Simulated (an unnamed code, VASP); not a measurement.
**BiOs in VASP and in the unnamed code**

```
Os Bi
1.0
     0.00000    3.04537    3.04537
     3.04537    0.00000    3.04537
     3.04537    3.04537    0.00000
Os Bi
1 1
Direct
  0.00000 0.00000 0.00000
  0.25000 0.25000 0.25000
```

Alike in both runs: task single point; functional PBEsol; k mesh 10 × 10 × 10; occupations gaussian, width 0.05 eV; no spin polarisation.

|  | VASP | unnamed code |
| --- | --- | --- |
| version | VASP 6.6.1 | unnamed code |
| potentials or method | VASP PAW PBE potentials, release 64 (Os, Bi_d) | scalar-relativistic, plane waves, PAW |
| plane-wave cutoff (eV) | 520 | 420 |
| valence electrons in the cell | 23 | 31 |

```tsv
	VASP	unnamed code	unnamed code less VASP
gap on the k mesh at the Fermi level (eV)	none	none	-
pressure (GPa)	-1.8	-1.9	-0.15
```

VASP's potentials were made for PBE, not for PBEsol. A gap of «none» marks a metal or a gap that the smearing closes. VASP's potentials hold 23 valence electrons a cell and the unnamed code's 31, so a difference there can come from the potentials and not from the codes.

Spin-orbit coupling is off throughout.

How long it took:

- unnamed code: 1.4 s of wall time on 4 threads (processor not recorded), started by `dft run input.yaml --threads 4 --pin off --max-ram 4096MiB --backend cpu --events-out ev --progress --plain --runs-dir out`.

Each time is that of a single run on a host shared with other jobs, which can slow it. A run may also have computed things that aren't shown. The unnamed code was a development build.
